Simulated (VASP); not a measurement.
A run of VASP 6.6.1:

The input INCAR:

```
PREC = Accurate
ENCUT = 400
EDIFF = 1E-6
ISMEAR = -1
SIGMA = 0.08
LREAL = F
LASPH = T
NELM = 120
ALGO = Normal
ISIF = 2
LWAVE = F
LCHARG = F
GGA = PE
NBANDS = 28
GGA_COMPAT = F
NELMDL = -8
```

File KPOINTS:

```
regular mesh
0
Gamma
  13 13 1
```

POSCAR

```
Pt
1.0
    2.8080030018      0.0000000000      0.0000000000
   -1.4040015009      2.4318019335      0.0000000000
    0.0000000000      0.0000000000     22.8782000000
Pt
4
Direct
    0.0000000000      0.0000000000      0.3495850144
    0.3333333333      0.6666666667      0.4503566078
    0.6666666667      0.3333333333      0.5496433921
    0.0000000000      0.0000000000      0.6504149850
```

Potentials or basis: VASP PAW PBE potentials, release 64 (Pt).

Command:

```sh
$ cat potpaw_PBE.64/Pt/POTCAR > POTCAR
$ mpirun -np 1 vasp_std > vasp.out
```

Hardware: 1 thread of Intel(R) Xeon(R) Processor (Emerald Rapids), with other jobs on the host.

Question: Estimate the wall time of this run.

Answer: Run time: 87 s on 1 thread of Intel(R) Xeon(R) Processor (Emerald Rapids), on a shared host, peak memory 0.22 GiB. Counts: scf iterations 27, k points 21.
